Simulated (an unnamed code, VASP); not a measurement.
One calculation of TaC, two programs

INCAR

```
SYSTEM = TaC
PREC = Accurate ; ENCUT = 520
EDIFF = 1E-8 ; ISMEAR = -1
SIGMA = 0.08 ; LREAL = .FALSE.
LASPH = .TRUE. ; NELM = 120
ALGO = Normal ; ISIF = 2
LWAVE = .FALSE. ; LCHARG = .FALSE.
GGA = PE ; LEFG = .TRUE.
NBANDS = 14 ; GGA_COMPAT = .FALSE.
```

The input KPOINTS:

```
regular mesh
0
G
  13 13 13
  0 0 0
```

File POSCAR:

```
TaC
1.0
    0.0222700000      2.2381350000      2.2381350000
    2.2381350000      0.0222700000      2.2381350000
    2.2381350000      2.2381350000      0.0222700000
Ta C
1 1
Direct
    0.0000000000      0.0000000000      0.0000000000
    0.5000000000      0.5000000000      0.5000000000
```

Input for the unnamed code:

```yaml
crystal:
  lattice:
    - [0.02227, 2.238135, 2.238135]
    - [2.238135, 0.02227, 2.238135]
    - [2.238135, 2.238135, 0.02227]
  atoms:
    - { symbol: Ta, position: [0.0, 0.0, 0.0] }
    - { symbol: C, position: [0.5, 0.5, 0.5] }
kpoints:
  mp_grid: { grid: [13, 13, 13] }
scf:
  occupations: { method: fermi_dirac, width: 0.08 }
hamiltonian:
  xc: pbe
  pseudopotentials: { kind: all_electron, datasets: crystal }
output:
  forces: true
  stress: true
  eigenvalues: true
  efg: { contact_densities: true }
```

Change from the starting cell: equal xy, yz and zx shear strains of +1 %, crystal datasets.

Alike in both runs: task electric field gradients; functional PBE; k mesh 13 × 13 × 13; occupations fermi-dirac, width 0.08 eV; no spin polarisation.

```csv
,VASP,unnamed code
version,VASP 6.6.1,unnamed code
potentials or method,"VASP PAW PBE potentials, release 64 (Ta_pv, C), cutoff 520 eV","all-electron PAW with datasets made for the crystal, scalar-relativistic"
```

|  | VASP | unnamed code | unnamed code less VASP |
| --- | --- | --- | --- |
| pressure (GPa) | 5.6 | 4.8 | -0.78 |
| traceless stress, the component that is largest in VASP (GPa) | -1.89 | -1.90 | -0.006 |
| size of Vzz on the site where it differs most (V/Å²) | 4.1 | 4.4 | +0.35 |

The unnamed code ran all-electron here, and VASP with PAW potentials.

Neither program's run includes spin-orbit coupling.

Cost of the runs:

- unnamed code: 28 s of wall time on 1 thread of an Arm Neoverse V2, started by `dft run input.yaml --threads 1 --pin off --max-ram 3072MiB --backend cpu --events-out ev --progress --plain --runs-dir out`.

Each run was timed once on a shared host, so it is rough. A run may also have computed things that aren't shown. The unnamed code was a development build. These times show the scale of the cost.
